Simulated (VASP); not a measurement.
Set up this calculation in VASP 6.6.1, as the native input.

| Quantity | Value |
| --- | --- |
| Task | single point |
| Functional | LDA |
| Potentials or basis | VASP PAW LDA potentials, release 64 (Tc_pv, Ta_pv) |
| Cutoff | 520 eV |
| k mesh | 8 × 6 × 6 |
| Occupations | fermi-dirac, width 0.1 eV |
| Spin | no spin polarisation |
| Dipole correction | no |
| Further INCAR settings | ALGO = Normal; EDIFF = 1e-06; NBANDS = 32 |

The structure of TaTc lies in POSCAR:

```
TaTc
1.0
    3.1334697870      0.0000000000      0.0000000000
    0.0000000000      4.4287199387      0.0000000000
    0.0000000000      0.0000000000      4.4287199387
Tc Ta
2 2
Direct
    0.0000000000      0.0000000000      0.0000000000
    0.0000000000      0.5000000000      0.5000000000
    0.5000000000      0.0000000000      0.5000000000
    0.5000000000      0.5000000000      0.0000000000
```

One way to write it, as run:

INCAR

```
  PREC = Accurate
  ENCUT = 520
  EDIFF = 1E-6
  ISMEAR = -1
  SIGMA = 0.1
  LREAL = False
  LASPH = True
  NELM = 80
  ALGO = Normal
  ISIF = 2
  LWAVE = False
  LCHARG = False
  NBANDS = 32
```

KPOINTS

```
regular mesh
0
Gamma
  8 6 6
```

Potentials or basis: VASP PAW LDA potentials, release 64 (Tc_pv, Ta_pv).

Command:

```bash
$ cat potpaw_LDA.64/Tc_pv/POTCAR potpaw_LDA.64/Ta_pv/POTCAR > POTCAR
$ mpirun -np 1 vasp_std > vasp.out
```

It gave:

```yaml
Pressure: 0.8 GPa
Band_gap_on_the_k_mesh: zero (bands 24 and 25 overlap by 2.10 eV)
```

Caveat: spin-orbit coupling is left out, which moves the levels of the heavy elements.

It took 37 s on 1 thread of Intel(R) Xeon(R) 6975P-C (Granite Rapids), with other jobs on the host, peak memory 0.2 GiB.
